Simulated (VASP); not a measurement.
Set up this calculation in VASP 6.6.1, as the native input.

```
Task                   : single point
Functional             : PBE
Dispersion             : D3(BJ)
Potentials or basis    : VASP PAW PBE potentials, release 64 (Pt, S)
Cutoff                 : 400 eV
k mesh                 : 12 × 12 × 1
Occupations            : gaussian, width 0.1 eV
Spin                   : no spin polarisation
Dipole correction      : yes
Further INCAR settings : ALGO = Normal; EDIFF = 1e-06; NBANDS = 31; NELMDL = -8
```

The structure of PtS2 lies in POSCAR:

```
PtS2
1.0
    3.4284635896      0.0000000000      0.0000000000
   -1.7142317948      2.9691365645      0.0000000000
    0.0000000000      0.0000000000     23.1690059799
Pt S
2 4
Direct
    0.0000000000      0.0000000000      0.2553951387
    0.6666666667      1.3333333333      0.5564224247
    0.3333333333      0.6666666667      0.3165652854
    0.3333333333      0.6666666667      0.1942249920
    0.3333333333      0.6666666667      0.6175925714
    0.3333333333      0.6666666667      0.4952522780
```

These files were run (other wordings do the same):

INCAR

```
PREC = Accurate ; ENCUT = 400
EDIFF = 1E-6 ; ISMEAR = 0
SIGMA = 0.1 ; LREAL = F
LASPH = T ; NELM = 120
ALGO = Normal ; ISIF = 2
LWAVE = F ; LCHARG = F
LDIPOL = T ; IDIPOL = 3
DIPOL = 0.5 0.5 0.406 ; GGA = PE
IVDW = 12 ; NBANDS = 31
GGA_COMPAT = F ; NELMDL = -8
```

KPOINTS

```
regular mesh
0
Gamma
  12 12 1
```

Potentials or basis: VASP PAW PBE potentials, release 64 (Pt, S).

Command:

```console
$ cat potpaw_PBE.64/Pt/POTCAR potpaw_PBE.64/S/POTCAR > POTCAR
$ mpirun -np 1 vasp_std > vasp.out
```

Results of the run:

- Largest force: 0.106 eV/Å
- Band gap on the k mesh: zero (bands 22 and 23 overlap by 0.65 eV)
- Dispersion energy per atom: -0.307 eV

Caveat: spin-orbit coupling is left out, which moves the levels of the heavy elements.

It took 2.6 min on 1 thread of Intel Xeon 8481C, with other jobs on the host, peak memory 0.33 GiB.
